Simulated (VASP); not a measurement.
# Li16H (a cell with a defect) in VASP: single point with PBE

Aim: the single point of Li16H (a cell with a defect) with PBE.

All numbers are computed with VASP 6.6.1; they aren't measurements. Logs are shortened: lines on timing, memory, paths and dates and some standing lists are left out, and cuts for length are marked.

### 1 The cell of the first run

The cell holds a defect, 17 atoms: a = 6.980 Å, b = 6.980 Å, c = 6.980 Å, α = 90.00°, β = 90.00°, γ = 90.00°.

### 2 Single point, PBE

File INCAR:

```
SYSTEM = Li16H
ALGO     = Normal         ! electronic algorithm
EDIFF    = 1E-6           ! SCF threshold, eV
ENCUT    = 520            ! plane-wave cutoff, eV
GGA      = PE             ! functional
ISIF     = 2              ! what is computed and relaxed
ISMEAR   = -1             ! smearing method
LASPH    = .TRUE.         ! aspherical terms in the spheres
LCHARG   = .FALSE.        ! write CHGCAR
LREAL    = Auto         
LWAVE    = .FALSE.        ! write WAVECAR
NBANDS   = 38             ! bands
NELM     = 100            ! most SCF steps
PREC     = Accurate       ! precision mode
SIGMA    = 0.05           ! smearing width, eV
```

File KPOINTS:

```
k-points
0
G
  4 4 4
  0 0 0
```

File POSCAR:

```
Li16H
1.0
    6.9800000000      0.0000000000      0.0000000000
    0.0000000000      6.9800000000      0.0000000000
    0.0000000000      0.0000000000      6.9800000000
Li H
16 1
Direct
    0.0233746418      0.0001462751      0.0237249284
    0.4572581662      0.0001545845      0.0222247851
    0.0006010029      0.5001875358      0.0008525788
    0.0222032951      0.0001775072      0.4570564470
    0.2518351003      0.2629763610      0.2521505731
    0.4969905444      0.5001782235     -0.0160184814
    0.5039767908      0.0001818052      0.5041445559
    0.7385343840      0.2568585960      0.2416207736
   -0.0163720630      0.5001498567      0.4973667622
    0.2518412607      0.7373587393      0.2521866762
    0.2414239255      0.2568098854      0.7388843840
    0.5053656160      0.5001401146      0.5056308023
    0.7385244986      0.7434706304      0.2416595989
    0.7581020057      0.2348051576      0.7583355301
    0.2414375358      0.7435197708      0.7388531519
    0.7580955587      0.7655181948      0.7583011461
    0.2153280802      0.0001749284      0.2170070201
```

Potentials or basis: VASP PAW PBE potentials, release 64 (Li_sv, H).

The run is started by

```console
> cat potpaw_PBE.64/Li_sv/POTCAR potpaw_PBE.64/H/POTCAR > POTCAR
> mpirun -np 1 vasp_std > vasp.out
```

OUTCAR:

```text
SYSTEM = Li16H
   EDIFF = 1E-6
   ENCUT = 520
   GGA = PE
   ISIF = 2
   ISMEAR = -1
   LASPH = .TRUE.
   LREAL = Auto
   NELM = 100
   PREC = Accurate

 ion  position               nearest neighbor table
   1  0.023  0.000  0.024-
   2  0.457  0.000  0.022-
   3  0.001  0.500  0.001-
   4  0.022  0.000  0.457-
   5  0.252  0.263  0.252-
   6  0.497  0.500  0.984-
[... 9 lines left out ...]
  16  0.758  0.766  0.758-
  17  0.215  0.000  0.217-

  LATTYP: Found a simple cubic cell.
 ALAT       =     6.9800000000

  Lattice vectors:

 A1 = (   6.9800000000,   0.0000000000,   0.0000000000)
 A2 = (   0.0000000000,   6.9800000000,   0.0000000000)
 A3 = (   0.0000000000,   0.0000000000,   6.9800000000)

Analysis of symmetry for initial positions (statically):
=====================================================================
 Subroutine PRICEL returns:
 Original cell was already a primitive cell.

 Routine SETGRP: Setting up the symmetry group for a
 simple cubic supercell.

 Subroutine GETGRP returns: Found  1 space group operations
 (whereof  1 operations were pure point group operations)
 out of a pool of 48 trial point group operations.

The static configuration has the point symmetry C_1 .

Analysis of symmetry for dynamics (positions and initial velocities):
=====================================================================
 Subroutine PRICEL returns:
 Original cell was already a primitive cell.

 Routine SETGRP: Setting up the symmetry group for a
 simple cubic supercell.

 Subroutine GETGRP returns: Found  1 space group operations
 (whereof  1 operations were pure point group operations)
 out of a pool of 48 trial point group operations.

The dynamic configuration has the point symmetry C_1 .

 Subroutine INISYM returns: Found  1 space group operations
 (whereof  1 operations are pure point group operations),
 and found     1 'primitive' translations

----------------------------------------------------------------------------------------

                                     Primitive cell

  volume of cell :     340.0684

  direct lattice vectors                    reciprocal lattice vectors
     6.980000000  0.000000000  0.000000000     0.143266476  0.000000000  0.000000000
     0.000000000  6.980000000  0.000000000     0.000000000  0.143266476  0.000000000
     0.000000000  0.000000000  6.980000000     0.000000000  0.000000000  0.143266476

  length of vectors
     6.980000000  6.980000000  6.980000000     0.143266476  0.143266476  0.143266476

  position of ions in fractional coordinates (direct lattice)
     0.023374642  0.000146275  0.023724928
     0.457258166  0.000154585  0.022224785
     0.000601003  0.500187536  0.000852579
     0.022203295  0.000177507  0.457056447
     0.251835100  0.262976361  0.252150573
     0.496990544  0.500178224  0.983981519
[... 9 lines left out ...]
     0.758095559  0.765518195  0.758301146
     0.215328080  0.000174928  0.217007020

  ion indices of the primitive-cell ions
   primitive index   ion index
                 1           1
                 2           2
                 3           3
                 4           4
                 5           5
                 6           6
[... 9 lines left out ...]
                16          16
                17          17

----------------------------------------------------------------------------------------

 KPOINTS: k-points

Automatic generation of k-mesh.
 Grid dimensions read from file:
 generate k-points for:    4    4    4

 Generating k-lattice:

  Cartesian coordinates                     Fractional coordinates (reciprocal lattice)
     0.035816619  0.000000000  0.000000000     0.250000000  0.000000000  0.000000000
     0.000000000  0.035816619  0.000000000     0.000000000  0.250000000  0.000000000
     0.000000000  0.000000000  0.035816619     0.000000000  0.000000000  0.250000000

  Length of vectors
     0.035816619  0.035816619  0.035816619

  Shift w.r.t. Gamma in fractional coordinates (k-lattice)
     0.000000000  0.000000000  0.000000000

 Subroutine IBZKPT returns following result:
 ===========================================

 Found     36 irreducible k-points:

 Following reciprocal coordinates:
            Coordinates               Weight
  0.000000  0.000000  0.000000      1.000000
  0.250000  0.000000  0.000000      2.000000
  0.000000  0.250000  0.000000      2.000000
  0.000000  0.000000  0.250000      2.000000
  0.500000  0.000000  0.000000      1.000000
  0.000000  0.500000  0.000000      1.000000
[... 16 lines left out ...]
  0.250000  0.250000  0.250000      2.000000
 -0.250000  0.250000  0.250000      2.000000
 [... further k-points ...]
   k-points           NKPTS =     36   k-points in BZ     NKDIM =     36   number of bands    NBANDS=     38
   number of dos      NEDOS =    301   number of ions     NIONS =     17
   total plane-waves  NPLWV = 157464
   dimension x,y,z NGX =    54 NGY =   54 NGZ =   54
   dimension x,y,z NGXF=   108 NGYF=  108 NGZF=  108
   ions per type =              16   1
   NGX,Y,Z   is equivalent  to a cutoff of  12.86, 12.86, 12.86 a.u.
   NGXF,Y,Z  is equivalent  to a cutoff of  25.72, 25.72, 25.72 a.u.
 SYSTEM =  Li16H
   PREC   = accura    normal or accurate (medium, high low for compatibility)
   ISTART =      0    job   : 0-new  1-cont  2-samecut
   ICHARG =      2    charge: 1-file 2-atom 10-const
   ISPIN  =      1    spin polarized calculation?
   LNONCOLLINEAR =      F non collinear calculations
   LSORBIT =      F    spin-orbit coupling
   LASPH  =      T    aspherical Exc in radial PAW
   ENCUT  =  520.0 eV  38.22 Ry    6.18 a.u.  12.98 12.98 12.98*2*pi/ulx,y,z
   NELM   =    100;   NELMIN=  2; NELMDL= -5     # of ELM steps
   EDIFF  = 0.1E-05   stopping-criterion for ELM
   LREAL  =      T    real-space projection
   EDIFFG = 0.1E-04   stopping-criterion for IOM
   NSW    =      0    number of steps for IOM
   IBRION =     -1    ionic relax: 0-MD 1-quasi-New 2-CG
   NFREE  =      0    steps in history (QN), initial steepest desc. (CG)
   ISIF   =      2    stress and relaxation
   ISYM   =      2    0-nonsym 1-usesym 2-fastsym
   POTIM  = 0.5000    time-step for ionic-motion
   TEBEG  =    0.0;   TEEND  =   0.0 temperature during run
   PSTRESS=    0.0 pullay stress
   NELECT =      49.0000    total number of electrons
   NUPDOWN=      -1.0000    fix difference up-down
   EMIN   =  10.00;   EMAX   =-10.00  energy-range for DOS
   EFERMI =   0.00;   METHOD = LEGACY
   ISMEAR =    -1;   SIGMA  =   0.05  broadening in eV -4-tet -1-fermi 0-gaus
   EFERMI_NEDOS =   21; number of points for ismear=-14 and -15
   IALGO  =     38    algorithm
   IMIX   =      4    mixing-type and parameters
     AMIX     =   0.40;   BMIX     =  1.00
     AMIX_MAG =   1.60;   BMIX_MAG =  1.00
  volume/ion in A,a.u.               =      20.00       134.99
  Fermi-wavevector in a.u.,A,eV,Ry     =   0.858258  1.621873 10.022155  0.736608
  Thomas-Fermi vector in A             =   1.975436
   LORBIT       =      0    0 simple, 1 ext, 2 COOP (PROOUT), +10 PAW based schemes
   GGA     = PE    functional components
   LHFCALC =     F    Hartree Fock is set to
   AEXX    =    0.0000 exact exchange contribution
   IVDW    =     0    specifies the selected vdW correction
   LEPSILON=     F    determine dielectric tensor
   LRPA    =     F    only Hartree local field effects (RPA)
 non-spin polarized calculation
  energy-cutoff  :      520.00
  volume of cell :      340.07
 maximum number of plane-waves:      9183
 NGX is ok and might be reduce to    54

 number of electron      48.9999992 magnetization

 Free energy of the ion-electron system (eV)
  ---------------------------------------------------
  ext. energy  EPLUGINS =         0.00000000
  ---------------------------------------------------
  free energy    TOTEN  =       -34.21787696 eV

  energy without entropy =      -34.13205607  energy(sigma->0) =      -34.17496652

 E-fermi :   0.5744     XC(G=0):  -6.9693

 val. band max:        0.5484101621   @ k =   0.2500   0.5000   0.2500
 cond. band min:       0.5777651963   @ k =   0.5000   0.0000   0.2500
 fundamental gap:      0.0293550342
 Fermi energy:         0.5744074426

 k-point     1 :       0.0000    0.0000    0.0000
  band No.  band energies     occupation
      1     -46.2608      2.00000
      2     -46.2224      2.00000
      3     -46.2157      2.00000
      4     -46.1327      2.00000
      5     -46.1310      2.00000
      6     -46.0658      2.00000
[... 28 lines left out ...]
     35       3.6216      0.00000
     36       3.7652      0.00000

 k-point     2 :       0.2500    0.0000    0.0000
  band No.  band energies     occupation
      1     -46.2608      2.00000
      2     -46.2224      2.00000
      3     -46.2158      2.00000
      4     -46.1327      2.00000
      5     -46.1311      2.00000
      6     -46.0656      2.00000
[... 28 lines left out ...]
     35       3.7753      0.00000
     36       3.8182      0.00000

 k-point     3 :       0.0000    0.2500    0.0000
  band No.  band energies     occupation
      1     -46.2608      2.00000
      2     -46.2224      2.00000
      3     -46.2157      2.00000
      4     -46.1326      2.00000
      5     -46.1312      2.00000
      6     -46.0655      2.00000
[... 28 lines left out ...]
     35       3.7793      0.00000
     36       3.8936      0.00000
[... 742 lines left out ...]
 k-point    23 :       0.2500    0.2500    0.2500
  band No.  band energies     occupation
      1     -46.2608      2.00000
      2     -46.2225      2.00000
      3     -46.2158      2.00000
      4     -46.1326      2.00000
      5     -46.1312      2.00000
      6     -46.0654      2.00000
[... 28 lines left out ...]
     35       3.6862      0.00000
     36       4.1670      0.00000

 k-point    24 :      -0.2500    0.2500    0.2500
  band No.  band energies     occupation
      1     -46.2608      2.00000
      2     -46.2224      2.00000
      3     -46.2158      2.00000
      4     -46.1326      2.00000
      5     -46.1312      2.00000
      6     -46.0653      2.00000
[... 28 lines left out ...]
     35       3.6796      0.00000
     36       4.1988      0.00000

 [... further k-points ...]

 [bands above 36 left out]

------------------------ aborting loop because EDIFF is reached ----------------------------------------

  FORCE on cell =-STRESS in cart. coord.  units (eV):
  Direction    XX          YY          ZZ          XY          YZ          ZX
  --------------------------------------------------------------------------------------
  -------------------------------------------------------------------------------------
  Total       -2.0425138     -1.2358738     -2.0400962     -0.0001494      0.0004446      0.7002414
  in kB       -9.6229739     -5.8226198     -9.6115839     -0.0007041      0.0020947      3.2990745
  external PRESSURE =      -8.3523926 kB  Pullay stress =       0.0000000 kB

 VOLUME and BASIS-vectors are now :
 -----------------------------------------------------------------------------
  energy-cutoff  :      520.00
  volume of cell :      340.07
      direct lattice vectors                 reciprocal lattice vectors
     6.980000000  0.000000000  0.000000000     0.143266476  0.000000000  0.000000000
     0.000000000  6.980000000  0.000000000     0.000000000  0.143266476  0.000000000
     0.000000000  0.000000000  6.980000000     0.000000000  0.000000000  0.143266476

 POSITION                                       TOTAL-FORCE (eV/Angst)
 -----------------------------------------------------------------------------------
      0.16315      0.00102      0.16560         0.004812      0.000185      0.005572
      3.19166      0.00108      0.15513         0.006280      0.000387     -0.000342
      0.00420      3.49131      0.00595        -0.013661     -0.000119     -0.013554
      0.15498      0.00124      3.19025        -0.001529      0.000519      0.008529
      1.75781      1.83557      1.76001         0.002987      0.019336      0.002827
      3.46899      3.49124      6.86819         0.014567      0.000828     -0.016734
[... 9 lines left out ...]
      5.29151      5.34332      5.29294        -0.002164      0.027462     -0.002349
      1.50299      0.00122      1.51471         0.018631     -0.000307      0.016526
 -----------------------------------------------------------------------------------
    total drift:                                0.000148      0.001174     -0.000266

  FREE ENERGIE OF THE ION-ELECTRON SYSTEM (eV)
  ---------------------------------------------------
  free  energy   TOTEN  =       -34.2178769603 eV

  energy  without entropy=      -34.1320560708  energy(sigma->0) =      -34.17496652
```

Wall time 5.6 min (1 thread of Intel Xeon 6975P-C (Granite Rapids), shared host); peak memory 0.53 GiB.

Results:

| Item | Value |
| --- | --- |
| Free energy | -34.2179 eV |
| Largest force | 0.040 eV/Å |
| Band gap on the k mesh | zero (an odd number of electrons rules out a gap without spin polarisation) |

Forces in eV/Å, atoms in the order of the input:
```
Li   0.005  0.000  0.006
Li   0.006  0.000  0.000
Li  -0.014  0.000 -0.014
Li  -0.002  0.001  0.009
Li   0.003  0.019  0.003
Li   0.015  0.001 -0.017
Li  -0.029  0.000 -0.028
Li   0.006 -0.003 -0.007
Li  -0.015  0.000  0.014
Li   0.002 -0.020  0.002
Li  -0.007 -0.003  0.006
Li   0.014  0.000  0.014
Li   0.007  0.002 -0.006
Li  -0.002 -0.027 -0.002
Li  -0.006  0.002  0.006
Li  -0.002  0.027 -0.002
H    0.019  0.000  0.017
```

Caveat: the cutoff is under 1.25 times the usual one of these potentials, so pressure, stress and relaxed cells hold a basis-set (Pulay) error.

The gap in the log of VASP goes by the Fermi energy; the results here count the filled bands.